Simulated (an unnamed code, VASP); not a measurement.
**Ca3C8 in VASP and in the unnamed code**

```
Ca C
1.0
     5.29063    0.00000    0.00000
    -2.64531    4.58182    0.00000
     0.00000    0.00000    4.35580
Ca C
3 8
Cartesian
  2.6453 0.0000 2.1779
  -1.3227 2.2909 2.1779
  1.3227 2.2909 2.1779
  2.6453 3.0568 0.0000
  3.9699 0.7625 0.0000
  0.0000 3.0545 0.0000
  1.3207 0.7625 0.0000
  1.3246 3.8193 0.0000
  2.6453 1.5273 0.0000
  -1.3246 3.8193 0.0000
  0.0000 1.5250 0.0000
```

Alike in both runs: task single point; functional PBE; k mesh 6 × 6 × 4; occupations gaussian, width 0.1 eV; collinear spin.

|  | VASP | unnamed code |
| --- | --- | --- |
| version | VASP 6.6.1 | unnamed code |
| potentials or method | VASP PAW PBE potentials, release 64 (Ca_sv, C) | scalar-relativistic, plane waves, PAW |
| plane-wave cutoff (eV) | 520 | 420 |
| valence electrons in the cell | 62 | 62 |

|  | VASP | unnamed code | unnamed code less VASP |
| --- | --- | --- | --- |
| gap on the k mesh at the Fermi level (eV) | none | none | - |
| pressure (GPa) | 0.8 | 0.1 | -0.76 |
| traceless stress, the component that is largest in VASP (GPa) | 0.96 | 0.93 | -0.023 |
| rms of the force components (eV/Å) | 0.022 | 0.017 | -0.0047 |
| net moment per atom (μB) | 0.02 | 0.02 | +0.001 |
| size of the moment on the site where the two differ most (μB) | 0.05 | 0.04 | -0.003 |

Site moments also hang on the region over which each program counts them. Atom by atom the forces differ by 0.005 eV/Å (rms over components). A gap of «none» marks a metal or a gap that the smearing closes. The unnamed code's warnings: seeded moment not kept.

The k mesh is coarse, so the values compare programs but aren't converged.

Run times:

|  | VASP | unnamed code |
| --- | --- | --- |
| wall time | not given | 75 s |
| run on | 1 core | 1 thread |
| processor | Intel Xeon 8481C | Intel Xeon at 2.5 GHz (Skylake/Cascade Lake) |
| launch command | `mpirun -np 1 vasp_std > vasp.out` | `dft run input.yaml --threads 1 --pin off --max-ram 2560MiB --backend cpu --events-out ev --progress --plain --runs-dir out` |

Each run was timed once on a host shared with other jobs, which can slow it. A time includes anything else that the run computed. The unnamed code was a development build. These times show the scale of the cost.
